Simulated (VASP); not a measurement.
Input of a VASP 6.6.1 run:

File INCAR:

```
SYSTEM = CrCuO2
ALGO     = Normal         ! electronic algorithm
EDIFF    = 1E-6           ! SCF threshold, eV
ENCUT    = 600            ! plane-wave cutoff, eV
GGA      = PS             ! functional
GGA_COMPAT= .False.      
ISIF     = 2              ! what is computed and relaxed
ISMEAR   = -1             ! smearing method
LASPH    = .True.         ! aspherical terms in the spheres
LCHARG   = .False.        ! write CHGCAR
LREAL    = .False.        ! projectors in reciprocal space
LWAVE    = .False.        ! write WAVECAR
NBANDS   = 26             ! bands
NELM     = 120            ! most SCF steps
PREC     = Accurate       ! precision mode
SIGMA    = 0.08           ! smearing width, eV
```

The input KPOINTS:

```
k-points
0
Gamma
  11 11 11
  0 0 0
```

The input POSCAR:

```
CrCuO2
1.0
    1.3915365743      0.8034040158      5.3351439252
   -1.3915365743      0.8034040158      5.3351439252
    0.0000000000     -1.6068080315      5.3351439252
Cr Cu O
1 1 2
Direct
    0.5000000000      0.5000000000      0.5000000000
    0.0000000000      0.0000000000      0.0000000000
    0.1079200000      0.1079200000      0.1079200000
    0.8920800000      0.8920800000      0.8920800000
```

Potentials or basis: VASP PAW PBE potentials, release 64 (Cr_pv, Cu, O).

The run is started by

```sh
$ cat potpaw_PBE.64/Cr_pv/POTCAR potpaw_PBE.64/Cu/POTCAR potpaw_PBE.64/O/POTCAR > POTCAR
$ mpirun -np 1 vasp_std > vasp.out
```

(1) What does it give for the band gap on the k mesh?

(2) What does it give for the pressure?

(3) Estimate the largest force.

## Answers

(1) zero (an odd number of electrons rules out a gap without spin polarisation).

(2) 40.5 GPa.

(3) 1.223 eV/Å.

Caveat: the stress differs along the axes, from 24 to 74 GPa; an empty level that is flat over the whole mesh can mark a ghost state of the potentials, or a narrow d or f band; the PAW data sets were made with another functional, which shifts forces and pressure a little; an odd number of electrons without spin polarisation forces a metal; a magnetic or distorted state may lie lower; the run has no spin polarisation; semilocal functionals often make such compounds metallic where correlation or magnetic order opens a gap, which also shifts bond lengths.

Time and hardware: the PBEsol single point behind this (4 atoms in its input) took 15 min of wall time on one MPI rank of Intel Xeon 8259CL. The machine was shared with other jobs.
